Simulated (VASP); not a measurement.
Set up this calculation in VASP 6.6.1, as the native input.

| Item | Value |
| --- | --- |
| Task | single point |
| Functional | PBE |
| Dispersion | D3(BJ) |
| Potentials or basis | VASP PAW PBE potentials, release 64 (Hf_pv, N) |
| Cutoff | 600 eV |
| k mesh | 8 × 8 × 8 |
| Occupations | gaussian, width 0.1 eV |
| Spin | no spin polarisation |
| Dipole correction | no |
| Further INCAR settings | ALGO = Normal; EDIFF = 1e-06; NBANDS = 14 |

The structure of HfN lies in POSCAR:

```
HfN
1.0
    0.0000000000      2.2500000000      2.2500000000
    2.2500000000      0.0000000000      2.2500000000
    2.2500000000      2.2500000000      0.0000000000
Hf N
1 1
Direct
    0.0000000000      0.0000000000      0.0000000000
    0.5000000000      0.5000000000      0.5000000000
```

One way to write it, as run:

INCAR

```
SYSTEM = HfN
PREC = Accurate ; ENCUT = 600
EDIFF = 1E-6 ; ISMEAR = 0
SIGMA = 0.1 ; LREAL = .FALSE.
LASPH = .TRUE. ; NELM = 120
ALGO = Normal ; ISIF = 2
LWAVE = .FALSE. ; LCHARG = .FALSE.
GGA = PE ; IVDW = 12
NBANDS = 14 ; GGA_COMPAT = .FALSE.
```

KPOINTS

```
regular mesh
0
G
  8 8 8
  0 0 0
```

Potentials or basis: VASP PAW PBE potentials, release 64 (Hf_pv, N).

Launch:

```sh
$ cat potpaw_PBE.64/Hf_pv/POTCAR potpaw_PBE.64/N/POTCAR > POTCAR
$ mpirun -np 1 vasp_std > vasp.out
```

Results of the run:

| Quantity | Value |
| --- | --- |
| Pressure | 0.9 GPa |
| Band gap on the k mesh | zero (an odd number of electrons rules out a gap without spin polarisation) |
| Dispersion energy per atom | -0.391 eV |

Caveat: spin-orbit coupling is left out, which moves the levels of the heavy elements; an odd number of electrons without spin polarisation forces a metal; a magnetic or distorted state may lie lower.

Run time: 17 s on 1 thread of Intel Xeon 8481C (shared host), peak memory 0.17 GiB.
